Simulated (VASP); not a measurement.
# TaN (Fm-3m) in VASP: single point with r2SCAN+rVV10

Aim: the single point of TaN with r2SCAN+rVV10.

Everything below comes from runs of VASP 6.6.1. Logs are shortened: lines on timing, memory, paths and dates and some standing lists are left out, and cuts for length are marked.

### 1 The cell of the first run

Symmetry: Fm-3m, No. 225, cubic system. Conventional cell: a = 4.387 Å, b = 4.387 Å, c = 4.387 Å, α = 90.00°, β = 90.00°, γ = 90.00°. Ta (site symmetry m-3m) has 6 N at 2.19 Å within 2.9 Å. Within 2.9 Å of N (site symmetry m-3m) lie 6 Ta at 2.19 Å.

### 2 Single point, r2SCAN+rVV10

Contents of POSCAR:

```
TaN
1.0
    0.0000000000      2.1934857616      2.1934857616
    2.1934857616      0.0000000000      2.1934857616
    2.1934857616      2.1934857616      0.0000000000
Ta N
1 1
Direct
    0.0000000000      0.0000000000      0.0000000000
    0.5000000000      0.5000000000      0.5000000000
```

Contents of INCAR.step1:

```
SYSTEM = TaN
ALGO = Normal
EDIFF = 1E-5
ENCUT = 660
GGA = PE
GGA_COMPAT = .FALSE.
ISMEAR = 0
LASPH = .TRUE.
LCHARG = .FALSE.
LREAL = .FALSE.
LWAVE = .TRUE.
NBANDS = 15
NELM = 120
PREC = Accurate
SIGMA = 0.1
```

Contents of INCAR.step2:

```
SYSTEM = TaN
ALGO = Normal
BPARAM = 11.95
CPARAM = 0.0093
EDIFF = 1E-6
ENCUT = 660
GGA_COMPAT = .FALSE.
ISIF = 2
ISMEAR = 0
ISTART = 1
IVDW_NL = 2
LASPH = .TRUE.
LCHARG = .TRUE.
LELF = .TRUE.
LMIXTAU = .TRUE.
LREAL = .FALSE.
LUSE_VDW = .TRUE.
LVHAR = .TRUE.
LWAVE = .FALSE.
METAGGA = R2SCAN
NBANDS = 15
NELM = 120
PREC = Accurate
SIGMA = 0.1
```

Contents of KPOINTS:

```
k-points
0
G
  16 16 16
  0 0 0
```

Potentials or basis: VASP PAW PBE potentials, release 64 (Ta_pv, N).

Launch:

```
$ cat potpaw_PBE.64/Ta_pv/POTCAR potpaw_PBE.64/N/POTCAR > POTCAR
$ cp INCAR.step1 INCAR
$ mpirun -np 1 vasp_std > vasp.out
$ cp INCAR.step2 INCAR
$ mpirun -np 1 vasp_std > vasp.out
```

OUTCAR:

```text
SYSTEM = TaN
   BPARAM = 11.95
   EDIFF = 1E-6
   ENCUT = 660
   ISIF = 2
   ISMEAR = 0
   ISTART = 1
   IVDW_NL = 2
   LASPH = .TRUE.
   LREAL = .FALSE.
   METAGGA = R2SCAN
   NELM = 120
   PREC = Accurate

 ion  position               nearest neighbor table
   1  0.000  0.000  0.000-   2 2.19   2 2.19   2 2.19   2 2.19   2 2.19   2 2.19
   2  0.500  0.500  0.500-   1 2.19   1 2.19   1 2.19   1 2.19   1 2.19   1 2.19

  LATTYP: Found a face centered cubic cell.
 ALAT       =     4.3869715232

  Lattice vectors:

 A1 = (   0.0000000000,   2.1934857616,   2.1934857616)
 A2 = (   2.1934857616,   0.0000000000,   2.1934857616)
 A3 = (   2.1934857616,   2.1934857616,   0.0000000000)

Analysis of symmetry for initial positions (statically):
=====================================================================
 Subroutine PRICEL returns:
 Original cell was already a primitive cell.

 Routine SETGRP: Setting up the symmetry group for a
 face centered cubic supercell.

 Subroutine GETGRP returns: Found 48 space group operations
 (whereof 48 operations were pure point group operations)
 out of a pool of 48 trial point group operations.

The static configuration has the point symmetry O_h .

Analysis of symmetry for dynamics (positions and initial velocities):
=====================================================================
 Subroutine PRICEL returns:
 Original cell was already a primitive cell.

 Routine SETGRP: Setting up the symmetry group for a
 face centered cubic supercell.

 Subroutine GETGRP returns: Found 48 space group operations
 (whereof 48 operations were pure point group operations)
 out of a pool of 48 trial point group operations.

The dynamic configuration has the point symmetry O_h .

 Subroutine INISYM returns: Found 48 space group operations
 (whereof 48 operations are pure point group operations),
 and found     1 'primitive' translations

----------------------------------------------------------------------------------------

                                     Primitive cell

  volume of cell :      21.1074

  direct lattice vectors                    reciprocal lattice vectors
     0.000000000  2.193485762  2.193485762    -0.227947684  0.227947684  0.227947684
     2.193485762  0.000000000  2.193485762     0.227947684 -0.227947684  0.227947684
     2.193485762  2.193485762  0.000000000     0.227947684  0.227947684 -0.227947684

  length of vectors
     3.102057313  3.102057313  3.102057313     0.394816971  0.394816971  0.394816971

  position of ions in fractional coordinates (direct lattice)
     0.000000000  0.000000000  0.000000000
     0.500000000  0.500000000  0.500000000

  ion indices of the primitive-cell ions
   primitive index   ion index
                 1           1
                 2           2

----------------------------------------------------------------------------------------

 KPOINTS: k-points

Automatic generation of k-mesh.
 Grid dimensions read from file:
 generate k-points for:   16   16   16

 Generating k-lattice:

  Cartesian coordinates                     Fractional coordinates (reciprocal lattice)
    -0.014246730  0.014246730  0.014246730     0.062500000  0.000000000  0.000000000
     0.014246730 -0.014246730  0.014246730     0.000000000  0.062500000  0.000000000
     0.014246730  0.014246730 -0.014246730     0.000000000  0.000000000  0.062500000

  Length of vectors
     0.024676061  0.024676061  0.024676061

  Shift w.r.t. Gamma in fractional coordinates (k-lattice)
     0.000000000  0.000000000  0.000000000

 Subroutine IBZKPT returns following result:
 ===========================================

 Found    145 irreducible k-points:

 Following reciprocal coordinates:
            Coordinates               Weight
  0.000000  0.000000  0.000000      1.000000
  0.062500  0.000000  0.000000      8.000000
  0.125000  0.000000  0.000000      8.000000
  0.187500  0.000000  0.000000      8.000000
  0.250000  0.000000  0.000000      8.000000
  0.312500  0.000000  0.000000      8.000000
[... 16 lines left out ...]
 -0.125000  0.062500  0.000000     24.000000
 -0.062500  0.062500  0.000000     12.000000
 [... further k-points ...]
   k-points           NKPTS =    145   k-points in BZ     NKDIM =    145   number of bands    NBANDS=     15
   number of dos      NEDOS =    301   number of ions     NIONS =      2
   total plane-waves  NPLWV =  21952
   dimension x,y,z NGX =    28 NGY =   28 NGZ =   28
   dimension x,y,z NGXF=    56 NGYF=   56 NGZF=   56
   ions per type =               1   1
   NGX,Y,Z   is equivalent  to a cutoff of  15.01, 15.01, 15.01 a.u.
   NGXF,Y,Z  is equivalent  to a cutoff of  30.01, 30.01, 30.01 a.u.
 SYSTEM =  TaN
   PREC   = accura    normal or accurate (medium, high low for compatibility)
   ISTART =      1    job   : 0-new  1-cont  2-samecut
   ICHARG =      0    charge: 1-file 2-atom 10-const
   ISPIN  =      1    spin polarized calculation?
   LNONCOLLINEAR =      F non collinear calculations
   LSORBIT =      F    spin-orbit coupling
   LASPH  =      T    aspherical Exc in radial PAW
   ENCUT  =  660.0 eV  48.51 Ry    6.96 a.u.   6.50  6.50  6.50*2*pi/ulx,y,z
   NELM   =    120;   NELMIN=  2; NELMDL=  0     # of ELM steps
   EDIFF  = 0.1E-05   stopping-criterion for ELM
   LREAL  =      F    real-space projection
   EDIFFG = 0.1E-04   stopping-criterion for IOM
   NSW    =      0    number of steps for IOM
   IBRION =     -1    ionic relax: 0-MD 1-quasi-New 2-CG
   NFREE  =      0    steps in history (QN), initial steepest desc. (CG)
   ISIF   =      2    stress and relaxation
   ISYM   =      2    0-nonsym 1-usesym 2-fastsym
   POTIM  = 0.5000    time-step for ionic-motion
   TEBEG  =    0.0;   TEEND  =   0.0 temperature during run
   PSTRESS=    0.0 pullay stress
   NELECT =      16.0000    total number of electrons
   NUPDOWN=      -1.0000    fix difference up-down
   EMIN   =  10.00;   EMAX   =-10.00  energy-range for DOS
   EFERMI =   0.00;   METHOD = LEGACY
   ISMEAR =     0;   SIGMA  =   0.10  broadening in eV -4-tet -1-fermi 0-gaus
   EFERMI_NEDOS =   21; number of points for ismear=-14 and -15
   IALGO  =     38    algorithm
   IMIX   =      4    mixing-type and parameters
     AMIX     =   0.40;   BMIX     =  1.00
     AMIX_MAG =   1.60;   BMIX_MAG =  1.00
  volume/ion in A,a.u.               =      10.55        71.22
  Fermi-wavevector in a.u.,A,eV,Ry     =   1.492691  2.820778 30.315513  2.228127
  Thomas-Fermi vector in A             =   2.605187
   LORBIT       =      0    0 simple, 1 ext, 2 COOP (PROOUT), +10 PAW based schemes
   METAGGA = R2SCAN    functional components
   LHFCALC =     F    Hartree Fock is set to
   AEXX    =    0.0000 exact exchange contribution
   IVDW_NL    =     2    kernel type
   BPARAM     =11.9500
   IVDW    =     0    specifies the selected vdW correction
   LEPSILON=     F    determine dielectric tensor
   LRPA    =     F    only Hartree local field effects (RPA)
 non-spin polarized calculation
 Gauss-broadening in eV      SIGMA  =   0.10
  energy-cutoff  :      660.00
  volume of cell :       21.11
 maximum number of plane-waves:       869
 NGX is ok and might be reduce to    28

 number of electron      16.0000000 magnetization

 Free energy of the ion-electron system (eV)
  ---------------------------------------------------
  ext. energy  EPLUGINS =         0.00000000
  ---------------------------------------------------
  free energy    TOTEN  =       -59.39989796 eV

  energy without entropy =      -59.39443765  energy(sigma->0) =      -59.39716780

 E-fermi :   9.6822     XC(G=0): -14.5273

 val. band max:        9.6686968320   @ k =  -0.3125   0.3750   0.1875
 cond. band min:       9.6823695733   @ k =  -0.3125   0.3125   0.1250
 fundamental gap:      0.0136727413
 Fermi energy:         9.6822042556

 k-point     1 :       0.0000    0.0000    0.0000
  band No.  band energies     occupation
      1     -27.4243      2.00000
      2     -27.4243      2.00000
      3     -27.4243      2.00000
      4     -10.3955      2.00000
      5       5.5205      2.00000
      6       5.5205      2.00000
      7       5.5205      2.00000
      8       7.4962      2.00000
      9       7.4962      2.00000
     10       7.4962      2.00000
     11       9.8234      0.04584
     12       9.8234      0.04583
     13      11.5151      0.00000
     14      19.2806      0.00000
     15      19.6459      0.00000

 k-point     2 :       0.0625    0.0000    0.0000
  band No.  band energies     occupation
      1     -27.4619      2.00000
      2     -27.4276      2.00000
      3     -27.4276      2.00000
      4     -10.2976      2.00000
      5       5.0085      2.00000
      6       5.1798      2.00000
      7       5.1798      2.00000
      8       7.6573      2.00000
      9       7.6573      2.00000
     10       7.7214      2.00000
     11      10.2219      0.00000
     12      10.2219      0.00000
     13      11.8143      0.00000
     14      19.2807      0.00000
     15      19.9491      0.00000

 k-point     3 :       0.1250    0.0000    0.0000
  band No.  band energies     occupation
      1     -27.5673      2.00000
      2     -27.4368      2.00000
      3     -27.4368      2.00000
      4     -10.0150      2.00000
      5       3.9431      2.00000
      6       4.4590      2.00000
      7       4.4590      2.00000
      8       8.0398      2.00000
      9       8.0398      2.00000
     10       8.0752      2.00000
     11      11.2042      0.00000
     12      11.2042      0.00000
     13      12.5832      0.00000
     14      19.2808      0.00000
     15      20.7850      0.00000

 k-point     4 :       0.1875    0.0000    0.0000
  band No.  band energies     occupation
      1     -27.7212      2.00000
      2     -27.4505      2.00000
      3     -27.4505      2.00000
      4      -9.5791      2.00000
      5       2.7408      2.00000
      6       3.6821      2.00000
      7       3.6821      2.00000
      8       8.4409      2.00000
      9       8.5865      2.00000
     10       8.5865      2.00000
     11      12.4640      0.00000
     12      12.4640      0.00000
     13      13.5569      0.00000
     14      19.2806      0.00000
     15      21.8971      0.00000
[... 307 lines left out ...]
 k-point    22 :      -0.1875    0.0625    0.0000
  band No.  band energies     occupation
      1     -27.7851      2.00000
      2     -27.4909      2.00000
      3     -27.4439      2.00000
      4      -9.3526      2.00000
      5       2.1656      2.00000
      6       3.1790      2.00000
      7       3.6775      2.00000
      8       8.5029      2.00000
      9       8.5084      2.00000
     10       9.5233      1.97536
     11      11.9579      0.00000
     12      13.6802      0.00000
     13      14.2739      0.00000
     14      19.2804      0.00000
     15      22.4233      0.00000

 k-point    23 :      -0.1250    0.0625    0.0000
  band No.  band energies     occupation
      1     -27.6285      2.00000
      2     -27.4697      2.00000
      3     -27.4320      2.00000
      4      -9.8129      2.00000
      5       3.2649      2.00000
      6       3.8874      2.00000
      7       4.3857      2.00000
      8       7.9843      2.00000
      9       8.1930      2.00000
     10       8.8291      2.00000
     11      10.8850      0.00000
     12      12.3460      0.00000
     13      13.2669      0.00000
     14      19.2807      0.00000
     15      21.3701      0.00000

 k-point    24 :      -0.0625    0.0625    0.0000
  band No.  band energies     occupation
      1     -27.5137      2.00000
      2     -27.4475      2.00000
      3     -27.4262      2.00000
      4     -10.1402      2.00000
      5       4.2910      2.00000
      6       4.6207      2.00000
      7       4.9808      2.00000
      8       7.6775      2.00000
      9       7.8810      2.00000
     10       8.2228      2.00000
     11      10.2615      0.00000
     12      11.1349      0.00000
     13      12.3413      0.00000
     14      19.2808      0.00000
     15      20.4299      0.00000

 [... further k-points ...]

------------------------ aborting loop because EDIFF is reached ----------------------------------------

  FORCE on cell =-STRESS in cart. coord.  units (eV):
  Direction    XX          YY          ZZ          XY          YZ          ZX
  --------------------------------------------------------------------------------------
  -------------------------------------------------------------------------------------
  Total        0.3684685      0.3684685      0.3684685      0.0000000      0.0000000      0.0000000
  in kB       27.9689722     27.9689722     27.9689722      0.0000000      0.0000000      0.0000000
  external PRESSURE =      27.9689722 kB  Pullay stress =       0.0000000 kB

 VOLUME and BASIS-vectors are now :
 -----------------------------------------------------------------------------
  energy-cutoff  :      660.00
  volume of cell :       21.11
      direct lattice vectors                 reciprocal lattice vectors
     0.000000000  2.193485762  2.193485762    -0.227947684  0.227947684  0.227947684
     2.193485762  0.000000000  2.193485762     0.227947684 -0.227947684  0.227947684
     2.193485762  2.193485762  0.000000000     0.227947684  0.227947684 -0.227947684

 POSITION                                       TOTAL-FORCE (eV/Angst)
 -----------------------------------------------------------------------------------
      0.00000      0.00000      0.00000        -0.000000     -0.000000     -0.000000
      2.19349      2.19349      2.19349         0.000000      0.000000      0.000000
 -----------------------------------------------------------------------------------
    total drift:                                0.000000      0.000000      0.000000

  FREE ENERGIE OF THE ION-ELECTRON SYSTEM (eV)
  ---------------------------------------------------
  free  energy   TOTEN  =       -59.3998979556 eV

  energy  without entropy=      -59.3944376471  energy(sigma->0) =      -59.39716780
```

It took 5.7 min on 1 thread of Intel Xeon 8481C, shared host; peak memory 0.32 GiB.

What came out:

| Property | Result |
| --- | --- |
| Free energy | -59.3999 eV |
| Pressure | 2.8 GPa |
| Band gap on the k mesh | zero (bands 8 and 9 overlap by 4.15 eV) |

Caveat: the PAW data sets were made with another functional, which shifts forces and pressure a little; spin-orbit coupling is left out, which moves the levels of the heavy elements.
